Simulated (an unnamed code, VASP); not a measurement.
C in VASP and in the unnamed code

```xyz
2
Lattice="0.0000 1.7591 1.7817 1.7591 0.0000 1.7817 1.7591 1.7591 0.0000" Properties=species:S:1:pos:R:3 pbc="T T T"
C     0.0000    0.0000    0.0000
C     0.8795    0.8795    0.8909
```

Change from the starting cell: strained cell.

Alike in both runs: functional PBEsol; k mesh 10 × 10 × 10; occupations gaussian, width 0.02 eV; no spin polarisation.

The unnamed code relaxed the structure, and its values are those at the end. VASP's run is a single point on that final structure, the one shown.

```csv
,VASP,unnamed code
version,VASP 6.6.1,unnamed code
potentials or method,"VASP PAW PBE potentials, release 64 (C)","scalar-relativistic, plane waves, PAW"
plane-wave cutoff (eV),600,600
valence electrons in the cell,8,8
```

```tsv
	VASP	unnamed code	unnamed code less VASP
gap on the k mesh at the Fermi level (eV)	3.93	3.94	+0.009
least direct gap on the mesh (eV)	5.50	5.50	+0.001
pressure (GPa)	8.6	8.1	-0.53
```

VASP's potentials were made for PBE, not for PBEsol, and the unnamed code warns of the same on its side. The unnamed code's warnings: stress scf threshold loose.

How long it took:

- unnamed code: 0.62 s of wall time on 4 threads of an Arm Neoverse V1, started by `dft run input.yaml --threads 4 --pin off --max-ram 10240MiB --backend cpu --events-out ev --progress --plain --runs-dir out`.

Each run was timed once on a host shared with other jobs, which can slow it. The unnamed code's time covers its whole relaxation. The unnamed code was a development build. These times show the scale of the cost.
